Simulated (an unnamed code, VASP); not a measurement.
# Hg in VASP and in the unnamed code

```
Hg
1.0
    -1.75313    1.75313    1.75313
     1.75313   -1.75313    1.75313
     1.75313    1.75313   -1.75313
Hg
1
Direct
  0.00000 0.00000 0.00000
```

Alike in both runs: task single point; functional LDA; k mesh 14 × 14 × 14; occupations fermi-dirac, width 0.1 eV; no spin polarisation.

|  | VASP | unnamed code |
| --- | --- | --- |
| version | VASP 6.6.1 | unnamed code |
| potentials or method | VASP PAW LDA potentials, release 64 (Hg) | plane waves (420 eV) with PAW, scalar-relativistic |
| plane-wave cutoff (eV) | 520 | 420 |
| valence electrons in the cell | 12 | 20 |

The unnamed code gave:

| Item | Value |
| --- | --- |
| pressure (GPa) | 2.5 |

Question: Which values does VASP return?

Answer: Pressure (GPa): 3.3.

The unnamed code warns that its potentials were made for another functional, while VASP's fit it. LDA's correlation is that of Perdew and Zunger in VASP and of Perdew and Wang (1992) in the unnamed code. VASP's potentials hold 12 valence electrons a cell and the unnamed code's 20, so a difference there can come from the potentials and not from the codes.

Spin-orbit coupling is off throughout.

How long it took:

- unnamed code: 1.1 s of wall time on 2 threads of an Arm Neoverse V2.

Each run was timed once on a host shared with other jobs, which can slow it. A time includes anything else that the run computed. The unnamed code was a development build. These times show the scale of the cost.
